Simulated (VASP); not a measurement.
A run of VASP 6.6.1 is set up as follows.

The input INCAR:

```
PREC     = Accurate       # precision mode
ENCUT    = 520            # plane-wave cutoff, eV
EDIFF    = 1E-6           # SCF threshold, eV
ISMEAR   = 0              # smearing method
SIGMA    = 0.1            # smearing width, eV
LREAL    = F              # projectors in reciprocal space
LASPH    = T              # aspherical terms in the spheres
NELM     = 80             # most SCF steps
ALGO     = Normal         # electronic algorithm
ISIF     = 2              # what is computed and relaxed
LWAVE    = F              # write WAVECAR
LCHARG   = F              # write CHGCAR
LDIPOL   = T            
IDIPOL   = 3            
DIPOL    = 0.5 0.5 0.498
GGA      = PS             # functional
NBANDS   = 51             # bands
```

KPOINTS

```
regular mesh
0
Gamma
  17 17 1
```

File POSCAR:

```
Al4Ru5
1.0
    2.9916000000      0.0000000000      0.0000000000
    0.0000000000      2.9916000000      0.0000000000
    0.0000000000      0.0000000000     31.9663998047
Ru Al
5 4
Direct
    0.5000000000      0.5000000000      0.3128284718
    0.5000000000      0.5000000000      0.4064142359
    0.5000000000      0.5000000000      0.4986147004
    0.5000000000      0.5000000000      0.5907905664
    0.5000000000      0.5000000000      0.6793567118
    0.0000000000      0.0000000000      0.3596213492
    0.0000000000      0.0000000000      0.4532071133
    0.0000000000      0.0000000000      0.5438590874
    0.0000000000      0.0000000000      0.6361639955
```

Potentials or basis: VASP PAW PBE potentials, release 64 (Ru_pv, Al).

Run with:

```console
$ cat potpaw_PBE.64/Ru_pv/POTCAR potpaw_PBE.64/Al/POTCAR > POTCAR
$ mpirun -np 1 vasp_std > vasp.out
```

**Question.** Estimate the band gap on the k mesh.

**Answer.** Zero (bands 41 and 42 overlap by 2.17 eV).

**Question.** Estimate the largest force.

**Answer.** 0.829 eV/Å.

Forces in eV/Å, atoms in the order of the input:
```
Ru   0.000  0.000  0.829
Ru   0.000  0.000 -0.523
Ru   0.000  0.000 -0.025
Ru   0.000  0.000  0.034
Ru   0.000  0.000  0.069
Al   0.000  0.000 -0.240
Al   0.000  0.000 -0.154
Al   0.000  0.000  0.068
Al   0.000  0.000 -0.056
```

Caveat: the PAW data sets were made with another functional, which shifts forces and pressure a little.

Time and hardware: the PBEsol single point behind this (9 atoms in its input) needed 56 min on one MPI rank of AMD EPYC 7R13 (Zen 3). The host was shared with other jobs.
